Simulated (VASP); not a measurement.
# Sn5Se4S6 (P1) in VASP: notebook, part 2 of 2

VASP 6.6.1.

### 4 Single point, PBE+D3(BJ)

Contents of INCAR:

```
SYSTEM = Sn5Se4S6
  PREC = Accurate
  ENCUT = 520
  EDIFF = 1E-6
  ISMEAR = 0
  SIGMA = 0.02
  LREAL = Auto
  LASPH = .True.
  NELM = 80
  ALGO = Normal
  ISIF = 2
  LWAVE = .False.
  LCHARG = .True.
  GGA = PE
  IVDW = 12
  LELF = .True.
  LVHAR = .True.
  NBANDS = 78
```

Contents of KPOINTS:

```
Automatic mesh
0
Gamma
  2 2 2
  0 0 0
```

Contents of POSCAR:

```
Sn5Se4S6
1.0
   -0.0008873629      0.0107901178     -5.9118913744
    0.0001421030     -6.4702810921      0.0116516548
   -9.3422955911      3.2353445755     -0.0072198577
Sn Se S
5 4 6
Direct
    0.0012727608      0.8031376134      0.5998830557
    0.0029240850      0.4037263921      0.8029902847
    0.0019434079      0.6021570791      0.1972068353
    0.0054542149      0.1936840910      0.4001805640
    0.0047406677     -0.0026234106     -0.0002723593
    0.7306511402      0.4652873163      0.6009310645
    0.7282669688      0.0661275344      0.8001171716
    0.7314956849      0.2645094947      0.1996898589
    0.2764145364      0.5351466943      0.3997507170
    0.7566867379      0.8655641039      0.3975537130
    0.7549080822      0.6678750408      0.0019782407
    0.2506699530      0.1345263666      0.6020140273
    0.2509333816      0.3334424692      0.9979484256
    0.2531064903      0.9322632620      0.1982009675
    0.2505318886      0.7351759528      0.8018274335
```

Potentials or basis: VASP PAW PBE potentials, release 64 (Sn_d, Se, S).

The run is started by

```
$ cat potpaw_PBE.64/Sn_d/POTCAR potpaw_PBE.64/Se/POTCAR potpaw_PBE.64/S/POTCAR > POTCAR
$ mpirun -np 1 vasp_std > vasp.out
```

OUTCAR:

```text
SYSTEM = Sn5Se4S6
   PREC = Accurate
   ENCUT = 520
   EDIFF = 1E-6
   ISMEAR = 0
   LREAL = Auto
   LASPH = .True.
   NELM = 80
   ISIF = 2
   GGA = PE
   IVDW = 12
 IVDW          = 12

 ion  position               nearest neighbor table
   1  0.001  0.803  0.600-  12 2.59  10 2.61  15 2.63   7 2.69   6 2.71   9 2.71   4 3.68   5 3.74
                             2 3.75   2 3.76
   2  0.003  0.404  0.803-  13 2.58  15 2.60  11 2.60  12 2.62   6 2.70   7 2.71   3 3.68   5 3.69
                             1 3.75   5 3.75   1 3.76
   3  0.002  0.602  0.197-  11 2.57  14 2.59  10 2.59  13 2.62   8 2.71   9 2.72   2 3.68   5 3.69
                             4 3.69   5 3.76
   4  0.005  0.194  0.400-  10 2.57  12 2.60  14 2.61   8 2.72   6 2.72   9 2.73   1 3.68   3 3.69
                             5 3.74
   5  0.005  0.997  1.000-  15 2.58  11 2.60  14 2.60  13 2.62   8 2.70   7 2.71   3 3.69   2 3.69
                             1 3.74   4 3.74   2 3.75   3 3.76
   6  0.731  0.465  0.601-   2 2.70   1 2.71   4 2.72
   7  0.728  0.066  0.800-   1 2.69   2 2.71   5 2.71
   8  0.731  0.265  0.200-   5 2.70   3 2.71   4 2.72
   9  0.276  0.535  0.400-   1 2.71   3 2.72   4 2.73
  10  0.757  0.866  0.398-   4 2.57   3 2.59   1 2.61
  11  0.755  0.668  0.002-   3 2.57   5 2.60   2 2.60
  12  0.251  0.135  0.602-   1 2.59   4 2.60   2 2.62
  13  0.251  0.333  0.998-   2 2.58   3 2.62   5 2.62
  14  0.253  0.932  0.198-   3 2.59   5 2.60   4 2.61
  15  0.251  0.735  0.802-   5 2.58   2 2.60   1 2.63

  LATTYP: Found a triclinic cell.
 ALAT       =    22.0771262872
 B/A-ratio  =     0.3962740155
 C/A-ratio  =     0.8463261499
 COS(alpha) =     0.0001696972
 COS(beta)  =     0.4232911101
 COS(gamma) =     0.9006377616

  Lattice vectors:

 A1 = (   9.3436440079,  16.1539184652,  11.7960476421)
 A2 = (   0.0007452599,   6.4594909743,   5.9002397196)
 A3 = (  18.6844490792,  -0.0004080589,   0.0027880606)

Analysis of symmetry for initial positions (statically):
[... 168 lines left out ...]
  volume of cell :      357.35
 maximum number of plane-waves:      9640
 NGX is ok and might be reduce to    48

 number of electron     130.0000002 magnetization

 Free energy of the ion-electron system (eV)
  ---------------------------------------------------
  ext. energy  EPLUGINS =         0.00000000
  ---------------------------------------------------
  free energy    TOTEN  =       -63.00404110 eV

  energy without entropy =      -63.00404110  energy(sigma->0) =      -63.00404110

 E-fermi :   4.8067     XC(G=0):  -9.6028

 val. band max:        4.6637803497   @ k =  -0.0000   0.0000   0.5000
 cond. band min:       5.6574035754   @ k =   0.5000   0.0000   0.5000
 fundamental gap:      0.9936232257
 Fermi energy:         4.8066616373

 k-point     1 :       0.0000    0.0000    0.0000
  band No.  band energies     occupation
      1     -16.5991      2.00000
      2     -16.5963      2.00000
      3     -16.5910      2.00000
      4     -16.5861      2.00000
      5     -16.5556      2.00000
      6     -16.5536      2.00000
[... 629 lines left out ...]
     76       9.6719      0.00000
     77      10.2299      0.00000
 [bands above 77 left out]

------------------------ aborting loop because EDIFF is reached ----------------------------------------

 Edisp (eV)   -5.12530

 E8    (eV) :    -2.1579

  FORCE on cell =-STRESS in cart. coord.  units (eV):
  Direction    XX          YY          ZZ          XY          YZ          ZX
  --------------------------------------------------------------------------------------
  -------------------------------------------------------------------------------------
  Total      -0.04675    -0.05810    -0.56167    -0.01080    -0.00386    -0.00030
  in kB      -0.20958    -0.26047    -2.51823    -0.04840    -0.01732    -0.00135
  external pressure =       -1.00 kB  Pullay stress =        0.00 kB

 VOLUME and BASIS-vectors are now :
 -----------------------------------------------------------------------------
  energy-cutoff  :      520.00
  volume of cell :      357.35
      direct lattice vectors                 reciprocal lattice vectors
    -0.000887363  0.010790118 -5.911891374     0.000025234 -0.000304606 -0.169151164
     0.000142103 -6.470281092  0.011651655    -0.053523778 -0.154554460 -0.000274052
    -9.342295591  3.235344576 -0.007219858    -0.107040889 -0.000002322  0.000016062

 POSITION                                       TOTAL-FORCE (eV/Angst)
 -----------------------------------------------------------------------------------
     -5.60417     -3.25568     -0.00250        -0.000889     -0.016892      0.006619
     -7.50172     -0.01424     -0.01838        -0.005967      0.003779     -0.002230
     -1.84228     -3.25807     -0.00590         0.007694     -0.026758     -0.000190
     -3.73858      0.04159     -0.03288        -0.004813      0.035652     -0.009950
     -9.33961     -3.21879     -0.02362         0.004593      0.017951     -0.005745
     -5.61466     -1.05844     -4.31845        -0.001411     -0.004636      0.025202
     -7.47557      2.16865     -4.31044         0.005373      0.002371      0.021215
     -1.86617     -1.05749     -4.32288        -0.000156     -0.012963      0.027258
     -3.73476     -2.16624     -1.63078         0.001793      0.001554     -0.035698
     -3.71461     -4.30606     -4.46623         0.005401     -0.001168     -0.005272
     -0.01906     -4.30679     -4.45517        -0.009571     -0.001760     -0.011933
     -5.62440      1.08000     -1.48471         0.002780     -0.001817     -0.003654
     -9.32330      1.07395     -1.48681         0.003193      0.003279     -0.004716
     -1.85174     -5.38803     -1.48691         0.002641     -0.002955      0.004117
     -7.49103     -2.15990     -1.47834        -0.010661      0.004364     -0.005022
 -----------------------------------------------------------------------------------
    total drift:                                0.004684      0.008074      0.036804

  FREE ENERGIE OF THE ION-ELECTRON SYSTEM (eV)
  ---------------------------------------------------
  free  energy   TOTEN  =       -68.1293444163 eV

  energy  without entropy=      -68.1293444163  energy(sigma->0) =      -68.12934442
```

stdout:

```text
POSCAR found type information on POSCAR SnSeS
 POSCAR found :  3 types and      15 ions
 scaLAPACK will be used
 LDA part: xc-table for (Slater+PW92), standard interpolation
 POSCAR, INCAR and KPOINTS ok, starting setup
 FFT: planning ... GRIDC
 FFT: planning ... GRID_SOFT
 FFT: planning ... GRID
 WAVECAR not read
 entering main loop
```

Wall time 5 min (1 thread of Intel Xeon Platinum 8259CL at 2.50GHz (Skylake/Cascade Lake), shared host); peak memory 0.49 GiB.

What came out:

```
Free energy                : -68.1293 eV
Pressure                   : -0.1 GPa
Largest force              : 0.037 eV/Å
Band gap on the k mesh     : 0.99 eV (least direct gap 1.29 eV)
Dispersion energy per atom : -0.342 eV
```

Forces in eV/Å, atoms in the order of the input:
```
Sn  -0.001 -0.017  0.007
Sn  -0.006  0.004 -0.002
Sn   0.008 -0.027  0.000
Sn  -0.005  0.036 -0.010
Sn   0.005  0.018 -0.006
Se  -0.001 -0.005  0.025
Se   0.005  0.002  0.021
Se   0.000 -0.013  0.027
Se   0.002  0.002 -0.036
S    0.005 -0.001 -0.005
S   -0.010 -0.002 -0.012
S    0.003 -0.002 -0.004
S    0.003  0.003 -0.005
S    0.003 -0.003  0.004
S   -0.011  0.004 -0.005
```

Stress tensor (GPa, compression positive):
```
-0.02  0.00  0.00
 0.00 -0.03  0.00
 0.00  0.00 -0.25
```

Levels at points of the mesh, in eV from the valence-band top:
```csv
k point,band 62,band 63,band 64,band 65,band 66,band 67,band 68,band 69
"(0.00, 0.00, 0.00)",-0.50,-0.43,-0.43,-0.09,1.26,1.50,1.50,1.98
"(0.50, 0.00, 0.00)",-0.45,-0.44,-0.24,-0.22,2.04,2.13,2.20,2.27
"(0.00, 0.50, 0.00)",-0.55,-0.36,-0.32,-0.11,1.32,1.77,1.78,2.23
"(0.50, 0.50, 0.00)",-0.81,-0.74,-0.69,-0.63,1.00,1.65,1.68,2.01
"(0.00, 0.00, 0.50)",-0.60,-0.38,-0.14,0.00,1.32,1.40,1.46,2.39
"(0.50, 0.00, 0.50)",-0.53,-0.51,-0.37,-0.30,0.99,2.35,2.41,2.49
"(0.00, 0.50, 0.50)",-0.51,-0.38,-0.37,-0.09,1.35,1.75,1.77,2.24
"(0.50, 0.50, 0.50)",-0.79,-0.77,-0.72,-0.60,1.00,1.62,1.71,1.98
```

Caveat: the k points lie up to 0.53 Å⁻¹ apart; spin-orbit coupling is left out, which moves the levels of the heavy elements.
